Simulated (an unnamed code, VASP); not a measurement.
## MgBCl5 in VASP and in the unnamed code

```
Mg B Cl
1.0
     4.67046    0.00000    0.00000
     0.00000    4.67046    0.00000
     0.00000    0.00000    7.49532
Mg B Cl
1 1 5
Cartesian
  0.0000 0.0000 0.0000
  0.0000 0.0000 3.7477
  0.0000 2.3352 2.2593
  0.0000 2.3352 5.2360
  2.3352 0.0000 2.2593
  2.3352 0.0000 5.2360
  2.3352 2.3352 0.0000
```

Change from the starting cell: species swapped into the YIn5Rh type (P4/mmm, No. 123).

Alike in both runs: task relaxation of cell and atoms; functional PBE; k mesh 4 × 4 × 2; occupations gaussian, width 0.1 eV; no spin polarisation.

|  | VASP | unnamed code |
| --- | --- | --- |
| version | VASP 6.6.1 | unnamed code |
| potentials or method | VASP PAW PBE potentials, release 64 (Mg, B, Cl), cutoff 600 eV | scalar-relativistic, plane waves, PAW |
| valence electrons in the cell | 40 | 48 |

```tsv
	VASP	unnamed code	unnamed code less VASP
gap on the k mesh at the Fermi level, each at its own relaxed structure (eV)	none	none	-
relaxed volume (Å³/atom)	19.60	19.75	+0.155
relaxed cell length with the largest relative difference (Å)	4.064	4.075	+0.0115
```

A gap of «none» marks a metal or a gap that the smearing closes. VASP's potentials hold 40 valence electrons a cell and the unnamed code's 48, so a difference there can come from the potentials and not from the codes.

The k mesh is coarse, so the values compare programs but aren't converged. Noted on VASP's run: the volume moved by over 15 %.

Run times:

|  | VASP | unnamed code |
| --- | --- | --- |
| wall time | not given | 27 s |
| run on | 1 core | 1 thread |
| processor | Intel Xeon 6975P-C (Granite Rapids) | Intel Xeon 6975P-C (Granite Rapids) |
| launch command | `mpirun -np 1 vasp_std > vasp.out` | `dft run input.yaml --threads 1 --pin off --max-ram 2048MiB --backend cpu --events-out ev --progress --plain --runs-dir out` |

Each time is that of a single run on a shared host, so it is rough. The unnamed code's time covers its whole relaxation, of 12 steps. The unnamed code was a development build. These times show the scale of the cost.
